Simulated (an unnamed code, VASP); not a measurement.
**Li16Nb16O47 in VASP and in the unnamed code**

```xyz
79
Lattice="5.1899 2.9964 9.3444 -5.1899 2.9964 9.3444 0.0000 -5.9928 9.3444" Properties=species:S:1:pos:R:3 pbc="T T T"
Li   -0.0037    0.0248   10.0804
Li    0.0094    0.0010    3.0525
Li    0.0124   -2.9800   14.7530
Li   -0.0005   -3.0031    7.6986
Li   -2.6126    1.4811   14.7050
Li   -2.5947    1.5061    7.7088
Li   -2.5822   -1.5139   19.3787
Li   -2.7528   -1.5025   12.3173
Li    2.6927    1.5433   14.7416
Li    2.5904    1.5094    7.7230
Li    2.5879   -1.4839   19.4010
Li    2.5812   -1.5013   12.4006
Li   -0.0086    2.9728   19.4232
Li    0.0058    2.9955   12.3591
Li   -0.0017   -0.0176   24.0973
Li    0.0156    0.0096   17.1125
Nb    0.1289    0.1701   14.0661
Nb    0.0119   -0.0036    6.9923
Nb   -0.0022   -2.9957   18.6589
Nb    0.0402   -3.0175   11.6306
Nb   -2.6135    1.5038   18.6830
Nb   -2.6121    1.4970   11.6475
Nb   -2.6023   -1.4974   23.3495
Nb   -2.5897   -1.4726   16.3067
Nb    2.6110    1.4986   18.6767
Nb    2.6161    1.5181   11.6480
Nb    2.5887   -1.4911   23.3516
Nb    2.5884   -1.5021   16.3306
Nb   -0.0126    2.9789   23.3382
Nb   -0.0153    3.0172   16.3798
Nb    0.0105    0.0096   28.0049
Nb   -0.0304   -0.0208   21.0089
O    -0.9316   -1.2967    8.4594
O    -0.6493    1.4545    8.4651
O     1.5707   -0.1628    8.4628
O     0.6416   -1.5389    6.1213
O     1.0201    1.3308    6.1256
O    -1.6497    0.2235    6.1290
O    -0.9565   -4.1903   13.1455
O     1.5972   -3.1751   13.1071
O     0.6839   -4.5941   10.8324
O     0.9947   -1.6169   10.8267
O    -1.6560   -2.7059   10.8890
O    -3.5571    0.2003   13.1145
O    -3.2277    2.9337   13.1498
O    -1.0130    1.2640   13.0811
O    -1.9683   -0.0424   10.7817
O    -1.5916    2.8216   10.7905
O    -4.2702    1.6894   10.7921
O    -3.5313   -2.7940   17.8092
O    -3.2287   -0.0373   17.7866
O    -1.0089   -1.6626   17.7976
O    -1.9444   -3.0322   15.4638
O    -1.6035   -0.1890   15.4030
O    -4.2697   -1.2858   15.4675
O     1.7036    0.1623   13.0944
O     1.9561    2.9339   13.1554
O     4.1791    1.3410   13.1419
O     3.2499   -0.0239   10.7908
O     3.6103    2.8603   10.8021
O     0.9478    1.7236   10.7992
O     1.6570   -2.7876   17.8000
O     1.9659   -0.0637   17.8348
O     4.1931   -1.6458   17.8228
O     3.2494   -3.0629   15.4813
O     3.6000   -0.1646   15.4697
O     0.9481   -1.2833   15.4556
O    -0.9521    1.7292   17.8396
O    -0.6612    4.4624   17.7996
O     1.5811    2.8062   17.8095
O     0.6462    1.4073   15.5524
O     1.0118    4.3351   15.5055
O    -1.6462    3.1736   15.4712
O    -0.9388   -1.3002   22.4797
O    -0.6675    1.4503   22.4743
O     1.5527   -0.1794   22.4882
O     0.6335   -1.5498   20.1407
O     0.9961    1.3089   20.1588
O    -1.6857    0.2047   20.1477
```

Alike in both runs: task single point; functional r2SCAN; k mesh 1 × 1 × 1; occupations fermi-dirac, width 0.01 eV; no spin polarisation.

```csv
,VASP,unnamed code
version,VASP 6.6.1,unnamed code
potentials or method,"VASP PAW PBE potentials, release 64 (Li_sv, Nb_sv, O), cutoff 720 eV",plane-wave PAW DFT
valence electrons in the cell,538,538
```

The unnamed code gave:

| Item | Value |
| --- | --- |
| gap on the k mesh at the Fermi level (eV) | 0.56 |
| rms of the force components (eV/Å) | 0.069 |

Question: What did VASP give for the same quantities?

Answer: gap on the k mesh at the Fermi level (eV): 0.56; rms of the force components (eV/Å): 0.058.

VASP's potentials were made for PBE, not for r2SCAN. With one functional, cell and mesh, what is left measures potentials, basis and numerics.

Cost of the runs:

|  | VASP | unnamed code |
| --- | --- | --- |
| wall time | not given | 11 s |
| run on | 1 core | 8 threads |
| processor | Intel Xeon 8259CL | Arm Neoverse V2 |
| launch command | `mpirun -np 1 vasp_gam > vasp.out` | `dft run input.yaml --threads 8 --pin off --max-ram 19783MiB --backend cpu --events-out ev --progress --plain --runs-dir out` |

Each time is that of a single run on a host shared with other jobs, which can slow it. A run may also have computed things that aren't shown. The unnamed code was a development build.
